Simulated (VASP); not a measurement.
# CdSe (F-43m) in VASP: single point with PBE+D3(BJ)

Aim: the single point of CdSe with PBE+D3(BJ).

Program: VASP 6.6.1. These are calculated values, not measurements. Logs are shortened: lines on timing, memory, paths and dates and some standing lists are left out, and cuts for length are marked.

**1. The cell of the first run**

Symmetry: F-43m, No. 216, cubic system. Conventional cell: a = 6.112 Å, b = 6.112 Å, c = 6.112 Å, α = 90.00°, β = 90.00°, γ = 90.00°. Cd (site symmetry -43m) has 4 Se at 2.65 Å within 3.5 Å. Within 3.5 Å of Se (site symmetry -43m) lie 4 Cd at 2.65 Å.

**2. Single point, PBE+D3(BJ)**

Contents of INCAR:

```
ALGO = Normal
EDIFF = 1E-6
ENCUT = 500
GGA = PE
GGA_COMPAT = False
ISIF = 2
ISMEAR = 0
IVDW = 12
LASPH = True
LCHARG = True
LELF = True
LREAL = False
LVHAR = True
LWAVE = False
NBANDS = 16
NELM = 120
PREC = Accurate
SIGMA = 0.02
```

Contents of KPOINTS:

```
k-points
0
Gamma
  10 10 10
```

Contents of POSCAR:

```
CdSe
1.0
    0.0000000000      3.0558299822      3.0558299822
    3.0558299822      0.0000000000      3.0558299822
    3.0558299822      3.0558299822      0.0000000000
Cd Se
1 1
Direct
    0.0000000000      0.0000000000      0.0000000000
    0.7500000000      0.7500000000      0.7500000000
```

Potentials or basis: VASP PAW PBE potentials, release 64 (Cd, Se).

Started as:

```bash
> cat potpaw_PBE.64/Cd/POTCAR potpaw_PBE.64/Se/POTCAR > POTCAR
> mpirun -np 1 vasp_std > vasp.out
```

OUTCAR:

```text
EDIFF = 1E-6
   ENCUT = 500
   GGA = PE
   ISIF = 2
   ISMEAR = 0
   IVDW = 12
   LASPH = True
   LREAL = False
   NELM = 120
   PREC = Accurate
 IVDW          = 12

 ion  position               nearest neighbor table
   1  0.000  0.000  0.000-   2 2.65   2 2.65   2 2.65   2 2.65
   2  0.750  0.750  0.750-   1 2.65   1 2.65   1 2.65   1 2.65

  LATTYP: Found a face centered cubic cell.
 ALAT       =     6.1116599644

  Lattice vectors:

 A1 = (   0.0000000000,   3.0558299822,   3.0558299822)
 A2 = (   3.0558299822,   0.0000000000,   3.0558299822)
 A3 = (   3.0558299822,   3.0558299822,   0.0000000000)

Analysis of symmetry for initial positions (statically):
=====================================================================
 Subroutine PRICEL returns:
 Original cell was already a primitive cell.

 Routine SETGRP: Setting up the symmetry group for a
 face centered cubic supercell.

 Subroutine GETGRP returns: Found 24 space group operations
 (whereof 24 operations were pure point group operations)
 out of a pool of 48 trial point group operations.

The static configuration has the point symmetry T_d .

Analysis of symmetry for dynamics (positions and initial velocities):
=====================================================================
 Subroutine PRICEL returns:
 Original cell was already a primitive cell.

 Routine SETGRP: Setting up the symmetry group for a
 face centered cubic supercell.

 Subroutine GETGRP returns: Found 24 space group operations
 (whereof 24 operations were pure point group operations)
 out of a pool of 48 trial point group operations.

The dynamic configuration has the point symmetry T_d .

 Subroutine INISYM returns: Found 24 space group operations
 (whereof 24 operations are pure point group operations),
 and found     1 'primitive' translations

----------------------------------------------------------------------------------------

                                     Primitive cell

  volume of cell :      57.0713

  direct lattice vectors                    reciprocal lattice vectors
     0.000000000  3.055829982  3.055829982    -0.163621668  0.163621668  0.163621668
     3.055829982  0.000000000  3.055829982     0.163621668 -0.163621668  0.163621668
     3.055829982  3.055829982  0.000000000     0.163621668  0.163621668 -0.163621668

  length of vectors
     4.321596205  4.321596205  4.321596205     0.283401043  0.283401043  0.283401043

  position of ions in fractional coordinates (direct lattice)
[... 78 lines left out ...]
   NELM   =    120;   NELMIN=  2; NELMDL= -5     # of ELM steps
   EDIFF  = 0.1E-05   stopping-criterion for ELM
   LREAL  =      F    real-space projection
   EDIFFG = 0.1E-04   stopping-criterion for IOM
   NSW    =      0    number of steps for IOM
   IBRION =     -1    ionic relax: 0-MD 1-quasi-New 2-CG
   NFREE  =      0    steps in history (QN), initial steepest desc. (CG)
   ISIF   =      2    stress and relaxation
   ISYM   =      2    0-nonsym 1-usesym 2-fastsym
   POTIM  = 0.5000    time-step for ionic-motion
   TEBEG  =    0.0;   TEEND  =   0.0 temperature during run
   PSTRESS=    0.0 pullay stress
   NELECT =      18.0000    total number of electrons
   NUPDOWN=      -1.0000    fix difference up-down
   EMIN   =  10.00;   EMAX   =-10.00  energy-range for DOS
   EFERMI =   0.00;   METHOD = LEGACY
   ISMEAR =     0;   SIGMA  =   0.02  broadening in eV -4-tet -1-fermi 0-gaus
   EFERMI_NEDOS =   21; number of points for ismear=-14 and -15
   IALGO  =     38    algorithm
   IMIX   =      4    mixing-type and parameters
     AMIX     =   0.40;   BMIX     =  1.00
     AMIX_MAG =   1.60;   BMIX_MAG =  1.00
  volume/ion in A,a.u.               =      28.54       192.57
  Fermi-wavevector in a.u.,A,eV,Ry     =   1.114362  2.105840 16.895765  1.241804
  Thomas-Fermi vector in A             =   2.250957
   LORBIT       =      0    0 simple, 1 ext, 2 COOP (PROOUT), +10 PAW based schemes
   GGA     = PE    functional components
   LHFCALC =     F    Hartree Fock is set to
   AEXX    =    0.0000 exact exchange contribution
   IVDW    =    12    specifies the selected vdW correction
   LEPSILON=     F    determine dielectric tensor
   LRPA    =     F    only Hartree local field effects (RPA)
 non-spin polarized calculation
 Gauss-broadening in eV      SIGMA  =   0.02
  energy-cutoff  :      500.00
  volume of cell :       57.07
 maximum number of plane-waves:      1467
   NGX = 15   NGY = 15   NGZ = 15

 number of electron      18.0000006 magnetization

 Free energy of the ion-electron system (eV)
  ---------------------------------------------------
  ext. energy  EPLUGINS =         0.00000000
  ---------------------------------------------------
  free energy    TOTEN  =        -5.48117232 eV

  energy without entropy =       -5.48117232  energy(sigma->0) =       -5.48117232

 E-fermi :   0.9693     XC(G=0):  -8.8207

 val. band max:        0.8275781017   @ k =   0.0000   0.0000   0.0000
 cond. band min:       1.4068044627   @ k =   0.0000   0.0000   0.0000
 fundamental gap:      0.5792263610
 Fermi energy:         0.9693154533

 k-point     1 :       0.0000    0.0000    0.0000
  band No.  band energies     occupation
      1     -11.6861      2.00000
      2      -7.0586      2.00000
      3      -7.0586      2.00000
      4      -7.0586      2.00000
      5      -6.6994      2.00000
      6      -6.6994      2.00000
[... 433 lines left out ...]
      3      -6.8716      2.00000
      4      -6.8253      2.00000
      5      -6.6568      2.00000
      6      -6.5376      2.00000
[... 8 lines left out ...]
     15      13.0048      0.00000
     16      14.4526      0.00000

 [... further k-points ...]

------------------------ aborting loop because EDIFF is reached ----------------------------------------

 Edisp (eV)   -0.62706

 E8    (eV) :    -0.2679

  FORCE on cell =-STRESS in cart. coord.  units (eV):
  Direction    XX          YY          ZZ          XY          YZ          ZX
  --------------------------------------------------------------------------------------
  -------------------------------------------------------------------------------------
  Total       0.10726     0.10726     0.10726    -0.00000     0.00000    -0.00000
  in kB       3.01114     3.01114     3.01114    -0.00000     0.00000    -0.00000
  external pressure =        3.01 kB  Pullay stress =        0.00 kB

 VOLUME and BASIS-vectors are now :
 -----------------------------------------------------------------------------
  energy-cutoff  :      500.00
  volume of cell :       57.07
      direct lattice vectors                 reciprocal lattice vectors
     0.000000000  3.055829982  3.055829982    -0.163621668  0.163621668  0.163621668
     3.055829982  0.000000000  3.055829982     0.163621668 -0.163621668  0.163621668
     3.055829982  3.055829982  0.000000000     0.163621668  0.163621668 -0.163621668

 POSITION                                       TOTAL-FORCE (eV/Angst)
 -----------------------------------------------------------------------------------
      0.00000      0.00000      0.00000         0.000000     -0.000000     -0.000000
      4.58374      4.58374      4.58374        -0.000000      0.000000      0.000000
 -----------------------------------------------------------------------------------
    total drift:                               -0.000000     -0.000000     -0.000000

  FREE ENERGIE OF THE ION-ELECTRON SYSTEM (eV)
  ---------------------------------------------------
  free  energy   TOTEN  =        -6.1082331856 eV

  energy  without entropy=       -6.1082331856  energy(sigma->0) =       -6.10823319
```

OSZICAR:

```text
N       E                     dE             d eps       ncg     rms          rms(c)
DAV:   1     0.106191592298E+03    0.10619E+03   -0.84762E+03  1504   0.968E+02
DAV:   2    -0.187882538689E+01   -0.10807E+03   -0.10190E+03  1840   0.246E+02
DAV:   3    -0.584056420446E+01   -0.39617E+01   -0.39556E+01  1744   0.492E+01
DAV:   4    -0.585770370891E+01   -0.17140E-01   -0.17139E-01  1960   0.319E+00
DAV:   5    -0.585781309185E+01   -0.10938E-03   -0.10938E-03  1768   0.221E-01    0.604E+00
DAV:   6    -0.550152912213E+01    0.35628E+00   -0.54024E-01  2248   0.874E+00    0.480E+00
DAV:   7    -0.547995757956E+01    0.21572E-01   -0.14359E-01  1760   0.251E+00    0.207E+00
DAV:   8    -0.548087414548E+01   -0.91657E-03   -0.13348E-02  1752   0.140E+00    0.249E-01
DAV:   9    -0.548105665299E+01   -0.18251E-03   -0.14067E-03  1800   0.483E-01    0.459E-02
DAV:  10    -0.548112384613E+01   -0.67193E-04   -0.15725E-04  1888   0.156E-01    0.429E-02
DAV:  11    -0.548117257623E+01   -0.48730E-04   -0.80640E-05  1824   0.567E-02    0.161E-02
DAV:  12    -0.548117231560E+01    0.26063E-06   -0.21729E-06  1648   0.181E-02
   1 F= -.61082332E+01 E0= -.61082332E+01  d E =-.522008E-26
```

stdout:

```text
POSCAR found type information on POSCAR CdSe
 POSCAR found :  2 types and       2 ions
 scaLAPACK will be used
 LDA part: xc-table for (Slater+PW92), standard interpolation
 POSCAR, INCAR and KPOINTS ok, starting setup
 FFT: planning ... GRIDC
 FFT: planning ... GRID_SOFT
 FFT: planning ... GRID
 WAVECAR not read
 entering main loop
```

Run time: 51 s. Hardware: 1 thread of Intel Xeon 8481C, shared host; peak memory 0.2 GiB.

Results:

```
Free energy                : -6.1082 eV
Pressure                   : 0.3 GPa
Band gap on the k mesh     : 0.58 eV
Dispersion energy per atom : -0.314 eV
```

Levels at points of the mesh, in eV from the valence-band top:
| k point | band 5 | band 6 | band 7 | band 8 | band 9 | band 10 | band 11 | band 12 | band 13 | band 14 |
| --- | --- | --- | --- | --- | --- | --- | --- | --- | --- | --- |
| (0.00, 0.00, 0.00) | -7.53 | -7.53 | 0.00 | 0.00 | 0.00 | 0.58 | 5.94 | 5.94 | 5.94 | 9.73 |
| (0.50, 0.00, 0.00) | -7.50 | -7.24 | -4.30 | -0.73 | -0.73 | 2.38 | 6.44 | 6.44 | 7.38 | 10.01 |
| (0.50, 0.50, 0.00) | -7.47 | -7.18 | -4.01 | -1.80 | -1.80 | 3.17 | 3.74 | 9.05 | 10.13 | 10.13 |

Caveat: semilocal functionals underestimate gaps, and a narrow one can read as zero.
